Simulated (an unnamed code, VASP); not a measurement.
## One calculation of KNb, two programs

```
K Nb
1.0
     2.98284    0.00000    0.00000
    -1.49142    2.58322    0.00000
     0.00000    0.00000    6.65300
K Nb
1 1
Cartesian
  0.0000 0.0000 0.0000
  1.4914 0.8611 3.3265
```

Alike in both runs: functional PBE; k mesh 24 × 24 × 8; occupations gaussian, width 0.1 eV; no spin polarisation.

The unnamed code relaxed the structure, and its values are those at the end. VASP's run is a single point on that final structure, the one shown.

|  | VASP | unnamed code |
| --- | --- | --- |
| version | VASP 6.6.1 | unnamed code |
| potentials or method | VASP PAW PBE potentials, release 64 (K_sv, Nb_sv) | scalar-relativistic, plane waves, PAW |
| plane-wave cutoff (eV) | 520 | 420 |
| valence electrons in the cell | 22 | 22 |

|  | VASP | unnamed code | unnamed code less VASP |
| --- | --- | --- | --- |
| gap on the k mesh at the Fermi level (eV) | none | none | - |
| pressure (GPa) | 0.0 | 0.0 | -0.01 |

A gap of «none» marks a metal or a gap that the smearing closes.

Time and hardware:

|  | unnamed code | VASP |
| --- | --- | --- |
| wall time | 78 s | not given |
| run on | 1 thread | 1 core |
| processor | Intel Xeon Platinum 8488C (Sapphire Rapids) | Intel Xeon Platinum 8375C (Ice Lake) |
| launch command | `dft run input.yaml --threads 1 --pin off --max-ram 2560MiB --backend cpu --events-out ev --progress --plain --runs-dir out` | `mpirun -np 1 vasp_std > vasp.out` |

Each time is that of a single run on a shared host, so it is rough. The unnamed code's time covers its whole relaxation, of 4 steps. The unnamed code was a development build. These times show the scale of the cost.
